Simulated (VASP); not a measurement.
# KBr (P6_3/mmc) in VASP: single point with PBE-based screened hybrid with 35 % exact exchange

Aim: the single point of KBr with PBE-based screened hybrid with 35 % exact exchange.

All numbers are computed with VASP 6.6.1; they aren't measurements. Logs are shortened: lines on timing, memory, paths and dates and some standing lists are left out, and cuts for length are marked.

**1. The cell of the first run**

Symmetry: P6_3/mmc, No. 194, hexagonal system. The conventional cell has a = 4.559 Å, b = 4.559 Å, c = 8.020 Å, α = 90.00°, β = 90.00°, γ = 120.00°. K (site symmetry -3m) has 6 Br at 3.31 Å and 8 K at 4.01 to 4.56 Å within 4.6 Å. Br (site symmetry -6m2) has 6 K at 3.31 Å and 6 Br at 4.56 Å within 4.6 Å.

**2. Single point, PBE-based screened hybrid with 35 % exact exchange**

Contents of POSCAR:

```
KBr
1.0
    4.5592982998      0.0000000000      0.0000000000
   -2.2796491499      3.9484681511      0.0000000000
    0.0000000000      0.0000000000      8.0200647660
K Br
2 2
Direct
    0.0000000000      0.0000000000      0.0000000000
    0.0000000000      0.0000000000      0.5000000000
    0.3333333333      0.6666666667      0.2500000000
    0.6666666667      0.3333333333      0.7500000000
```

Contents of INCAR.step1:

```
ALGO = Normal
EDIFF = 1E-5
ENCUT = 400
GGA = PE
GGA_COMPAT = F
ISIF = 2
ISMEAR = 0
LASPH = T
LCHARG = F
LREAL = F
LWAVE = T
NBANDS = 24
NELM = 120
PREC = Accurate
SIGMA = 0.01
```

Contents of INCAR.step2:

```
AEXX = 0.35
ALGO = Normal
EDIFF = 1E-6
ENCUT = 400
GGA = PE
GGA_COMPAT = F
HFSCREEN = 0.3
ISIF = 2
ISMEAR = 0
ISTART = 1
LASPH = T
LCHARG = F
LHFCALC = T
LREAL = F
LWAVE = F
NBANDS = 24
NELM = 120
PREC = Accurate
PRECFOCK = Normal
SIGMA = 0.01
```

Contents of KPOINTS:

```
k-points
0
Gamma
  6 6 2
```

Potentials or basis: VASP PAW PBE potentials, release 64 (K_sv, Br).

On the command line:

```
$ cat potpaw_PBE.64/K_sv/POTCAR potpaw_PBE.64/Br/POTCAR > POTCAR
$ cp INCAR.step1 INCAR
$ mpirun -np 1 vasp_std > vasp.out
$ cp INCAR.step2 INCAR
$ mpirun -np 1 vasp_std > vasp.out
```

OUTCAR:

```text
AEXX = 0.35
   EDIFF = 1E-6
   ENCUT = 400
   GGA = PE
   HFSCREEN = 0.3
   ISIF = 2
   ISMEAR = 0
   ISTART = 1
   LASPH = T
   LHFCALC = T
   LREAL = F
   NELM = 120
   PREC = Accurate
   PRECFOCK = Normal

 ion  position               nearest neighbor table
   1  0.000  0.000  0.000-
   2  0.000  0.000  0.500-
   3  0.333  0.667  0.250-
   4  0.667  0.333  0.750-

  LATTYP: Found a hexagonal cell.
 ALAT       =     4.5592982998
 C/A-ratio  =     1.7590568194

  Lattice vectors:

 A1 = (   4.5592982998,   0.0000000000,   0.0000000000)
 A2 = (  -2.2796491499,   3.9484681511,   0.0000000000)
 A3 = (   0.0000000000,   0.0000000000,   8.0200647660)

Analysis of symmetry for initial positions (statically):
=====================================================================
 Subroutine PRICEL returns:
 Original cell was already a primitive cell.

 Routine SETGRP: Setting up the symmetry group for a
 hexagonal supercell.

 Subroutine GETGRP returns: Found 24 space group operations
 (whereof 12 operations were pure point group operations)
 out of a pool of 24 trial point group operations.

The static configuration has the point symmetry D_3d.
 The point group associated with its full space group is D_6h.

Analysis of symmetry for dynamics (positions and initial velocities):
=====================================================================
 Subroutine PRICEL returns:
 Original cell was already a primitive cell.

 Routine SETGRP: Setting up the symmetry group for a
 hexagonal supercell.

 Subroutine GETGRP returns: Found 24 space group operations
 (whereof 12 operations were pure point group operations)
 out of a pool of 24 trial point group operations.

The dynamic configuration has the point symmetry D_3d.
 The point group associated with its full space group is D_6h.

 Subroutine INISYM returns: Found 24 space group operations
 (whereof 12 operations are pure point group operations),
 and found     1 'primitive' translations

----------------------------------------------------------------------------------------

                                     Primitive cell

  volume of cell :     144.3792

  direct lattice vectors                    reciprocal lattice vectors
     4.559298300  0.000000000  0.000000000     0.219331997  0.126631387  0.000000000
    -2.279649150  3.948468151  0.000000000     0.000000000  0.253262775  0.000000000
     0.000000000  0.000000000  8.020064766     0.000000000  0.000000000  0.124687272

  length of vectors
     4.559298300  4.559298300  8.020064766     0.253262775  0.253262775  0.124687272

  position of ions in fractional coordinates (direct lattice)
     0.000000000  0.000000000  0.000000000
     0.000000000  0.000000000  0.500000000
     0.333333333  0.666666667  0.250000000
     0.666666667  0.333333333  0.750000000

  ion indices of the primitive-cell ions
   primitive index   ion index
                 1           1
                 2           2
                 3           3
                 4           4

----------------------------------------------------------------------------------------

 KPOINTS: k-points

Automatic generation of k-mesh.
 Grid dimensions read from file:
 generate k-points for:    6    6    2

 Generating k-lattice:

  Cartesian coordinates                     Fractional coordinates (reciprocal lattice)
     0.036555333  0.021105231  0.000000000     0.166666667  0.000000000  0.000000000
     0.000000000  0.042210462  0.000000000     0.000000000  0.166666667  0.000000000
     0.000000000  0.000000000  0.062343636     0.000000000  0.000000000  0.500000000

  Length of vectors
     0.042210462  0.042210462  0.062343636

  Shift w.r.t. Gamma in fractional coordinates (k-lattice)
     0.000000000  0.000000000  0.000000000

 Subroutine IBZKPT returns following result:
 ===========================================

 Found     14 irreducible k-points:

 Following reciprocal coordinates:
            Coordinates               Weight
  0.000000  0.000000  0.000000      1.000000
  0.166667 -0.000000  0.000000      6.000000
  0.333333 -0.000000  0.000000      6.000000
  0.500000  0.000000  0.000000      3.000000
  0.166667  0.166667  0.000000      6.000000
  0.333333  0.166667  0.000000     12.000000
  0.333333  0.333333  0.000000      2.000000
  0.000000  0.000000  0.500000      1.000000
  0.166667 -0.000000  0.500000      6.000000
  0.333333 -0.000000  0.500000      6.000000
  0.500000  0.000000  0.500000      3.000000
  0.166667  0.166667  0.500000      6.000000
  0.333333  0.166667  0.500000     12.000000
  0.333333  0.333333  0.500000      2.000000
   k-points           NKPTS =     14   k-points in BZ     NKDIM =     72   number of bands    NBANDS=     24
   number of dos      NEDOS =    301   number of ions     NIONS =      4
   total plane-waves  NPLWV =  48600
   dimension x,y,z NGX =    30 NGY =   30 NGZ =   54
   dimension x,y,z NGXF=    60 NGYF=   60 NGZF=  108
   ions per type =               2   2
   NGX,Y,Z   is equivalent  to a cutoff of  10.94, 10.94, 11.19 a.u.
   NGXF,Y,Z  is equivalent  to a cutoff of  21.88, 21.88, 22.39 a.u.
 SYSTEM =  unknown system
   PREC   = accura    normal or accurate (medium, high low for compatibility)
   ISTART =      1    job   : 0-new  1-cont  2-samecut
   ICHARG =      0    charge: 1-file 2-atom 10-const
   ISPIN  =      1    spin polarized calculation?
   LNONCOLLINEAR =      F non collinear calculations
   LSORBIT =      F    spin-orbit coupling
   LASPH  =      T    aspherical Exc in radial PAW
   ENCUT  =  400.0 eV  29.40 Ry    5.42 a.u.   7.44  7.44 13.08*2*pi/ulx,y,z
   NELM   =    120;   NELMIN=  2; NELMDL=  0     # of ELM steps
   EDIFF  = 0.1E-05   stopping-criterion for ELM
   LREAL  =      F    real-space projection
   EDIFFG = 0.1E-04   stopping-criterion for IOM
   NSW    =      0    number of steps for IOM
   IBRION =     -1    ionic relax: 0-MD 1-quasi-New 2-CG
   NFREE  =      0    steps in history (QN), initial steepest desc. (CG)
   ISIF   =      2    stress and relaxation
   ISYM   =      3    0-nonsym 1-usesym 2-fastsym
   POTIM  = 0.5000    time-step for ionic-motion
   TEBEG  =    0.0;   TEEND  =   0.0 temperature during run
   PSTRESS=    0.0 pullay stress
   NELECT =      32.0000    total number of electrons
   NUPDOWN=      -1.0000    fix difference up-down
   EMIN   =  10.00;   EMAX   =-10.00  energy-range for DOS
   EFERMI =   0.00;   METHOD = LEGACY
   ISMEAR =     0;   SIGMA  =   0.01  broadening in eV -4-tet -1-fermi 0-gaus
   EFERMI_NEDOS =   21; number of points for ismear=-14 and -15
   IALGO  =     38    algorithm
   IMIX   =      1    mixing-type and parameters
     AMIX     =   0.40;   BMIX     =  1.00
     AMIX_MAG =   1.60;   BMIX_MAG =  1.00
  volume/ion in A,a.u.               =      36.09       243.58
  Fermi-wavevector in a.u.,A,eV,Ry     =   0.990733  1.872214 13.354825  0.981552
  Thomas-Fermi vector in A             =   2.122424
   LORBIT       =      0    0 simple, 1 ext, 2 COOP (PROOUT), +10 PAW based schemes
   GGA     = PE    functional components
   LHFCALC =     T    Hartree Fock is set to
   PRECFOCK=normal    Normal, Fast or Accurate (Low or Medium for compatibility)
   ENCUT4O =  -1.0   cutoff for four orbital integrals eV
   NKREDX  =     1    reduce k-point grid by
   NKREDY  =     1    reduce k-point grid by
   NKREDZ  =     1    reduce k-point grid by
   AEXX    =    0.3500 exact exchange contribution
   HFSCREEN=    0.3000 screening length (either q_TF or 0.3 A-1)
   HFSCREENC=   0.3000 screening length for correlation (either q_TF or 0.3 A-1)
   ENCUTFOCK=  -1.0 apply spherical cutoff to Coloumb kernel
   IVDW    =     0    specifies the selected vdW correction
   LEPSILON=     F    determine dielectric tensor
   LRPA    =     F    only Hartree local field effects (RPA)
 non-spin polarized calculation
 Gauss-broadening in eV      SIGMA  =   0.01
  energy-cutoff  :      400.00
  volume of cell :      144.38
 maximum number of plane-waves:      2642
 NGX is ok and might be reduce to    30

 number of electron      31.9999999 magnetization

 Free energy of the ion-electron system (eV)
  ---------------------------------------------------
  ext. energy  EPLUGINS =         0.00000000
  ---------------------------------------------------
  free energy    TOTEN  =       -14.55331187 eV

  energy without entropy =      -14.55331187  energy(sigma->0) =      -14.55331187

 E-fermi :  -2.6502     XC(G=0):  -5.8851

 val. band max:       -2.7074281130   @ k =   0.0000   0.0000   0.0000
 cond. band min:       2.9616158161   @ k =   0.0000   0.0000   0.0000
 fundamental gap:      5.6690439290
 Fermi energy:        -2.6502414467

 k-point     1 :       0.0000    0.0000    0.0000
  band No.  band energies     occupation
      1     -33.6369      2.00000
      2     -33.6247      2.00000
      3     -16.6617      2.00000
      4     -16.4321      2.00000
      5     -15.2429      2.00000
      6     -15.2429      2.00000
[... 16 lines left out ...]
     23       6.9602      0.00000
     24       6.9832      0.00000

 k-point     2 :       0.1667   -0.0000    0.0000
  band No.  band energies     occupation
      1     -33.6356      2.00000
      2     -33.6236      2.00000
      3     -16.5987      2.00000
      4     -16.4688      2.00000
      5     -15.2490      2.00000
      6     -15.2404      2.00000
[... 16 lines left out ...]
     23       7.1594      0.00000
     24       7.2300      0.00000

 k-point     3 :       0.3333   -0.0000    0.0000
  band No.  band energies     occupation
      1     -33.6329      2.00000
      2     -33.6214      2.00000
      3     -16.5664      2.00000
      4     -16.4121      2.00000
      5     -15.2848      2.00000
      6     -15.2624      2.00000
[... 16 lines left out ...]
     23       7.9711      0.00000
     24       8.2483      0.00000
[... 244 lines left out ...]
 k-point    13 :       0.3333    0.1667    0.5000
  band No.  band energies     occupation
      1     -33.6259      2.00000
      2     -33.6259      2.00000
      3     -16.4682      2.00000
      4     -16.4682      2.00000
      5     -15.2861      2.00000
      6     -15.2861      2.00000
[... 16 lines left out ...]
     23       8.3201      0.00000
     24       8.3201      0.00000

 k-point    14 :       0.3333    0.3333    0.5000
  band No.  band energies     occupation
      1     -33.6253      2.00000
      2     -33.6253      2.00000
      3     -16.4556      2.00000
      4     -16.4556      2.00000
      5     -15.2974      2.00000
      6     -15.2974      2.00000
[... 16 lines left out ...]
     23       7.8680      0.00000
     24       7.8737      0.00000

------------------------ aborting loop because EDIFF is reached ----------------------------------------

  FORCE on cell =-STRESS in cart. coord.  units (eV):
  Direction    XX          YY          ZZ          XY          YZ          ZX
  --------------------------------------------------------------------------------------
  -------------------------------------------------------------------------------------
  Total        0.3073308      0.3073308      0.2930713      0.0000000     -0.0000000      0.0000000
  in kB        3.4104537      3.4104537      3.2522156      0.0000000     -0.0000000      0.0000000
  external PRESSURE =       3.3577077 kB  Pullay stress =       0.0000000 kB

 VOLUME and BASIS-vectors are now :
 -----------------------------------------------------------------------------
  energy-cutoff  :      400.00
  volume of cell :      144.38
      direct lattice vectors                 reciprocal lattice vectors
     4.559298300  0.000000000  0.000000000     0.219331997  0.126631387  0.000000000
    -2.279649150  3.948468151  0.000000000     0.000000000  0.253262775  0.000000000
     0.000000000  0.000000000  8.020064766     0.000000000  0.000000000  0.124687272

 POSITION                                       TOTAL-FORCE (eV/Angst)
 -----------------------------------------------------------------------------------
      0.00000      0.00000      0.00000         0.000000      0.000000      0.000000
      0.00000      0.00000      4.01003         0.000000      0.000000      0.000000
     -0.00000      2.63231      2.00502         0.000000      0.000000      0.000000
      2.27965      1.31616      6.01505        -0.000000     -0.000000     -0.000000
 -----------------------------------------------------------------------------------
    total drift:                                0.000000     -0.000000     -0.000000

  FREE ENERGIE OF THE ION-ELECTRON SYSTEM (eV)
  ---------------------------------------------------
  free  energy   TOTEN  =       -14.5533118725 eV

  energy  without entropy=      -14.5533118725  energy(sigma->0) =      -14.55331187
```

Run time: 49 min. Hardware: 1 thread of Intel Xeon Platinum 8259CL at 2.50GHz (Skylake/Cascade Lake), shared host; peak memory 0.36 GiB.

What came out:

```yaml
Free_energy: -14.5533 eV
Pressure: 0.3 GPa
Band_gap_on_the_k_mesh: 5.67 eV
```

Levels at points of the mesh, in eV from the valence-band top:
| k point | band 12 | band 13 | band 14 | band 15 | band 16 | band 17 | band 18 | band 19 | band 20 | band 21 |
| --- | --- | --- | --- | --- | --- | --- | --- | --- | --- | --- |
| (0.00, 0.00, 0.00) | -0.27 | -0.27 | -0.18 | 0.00 | 0.00 | 5.67 | 7.87 | 8.16 | 9.44 | 9.44 |
| (0.50, 0.00, 0.00) | -0.82 | -0.59 | -0.58 | -0.37 | -0.29 | 7.46 | 8.17 | 8.39 | 9.28 | 10.29 |
| (0.00, 0.00, 0.50) | -0.80 | -0.14 | -0.14 | -0.14 | -0.14 | 6.89 | 6.89 | 8.74 | 8.74 | 9.91 |
| (0.50, 0.00, 0.50) | -1.10 | -0.49 | -0.49 | -0.33 | -0.33 | 8.10 | 8.10 | 8.19 | 8.19 | 10.64 |

Caveat: the PAW data sets were made with another functional, which shifts forces and pressure a little.
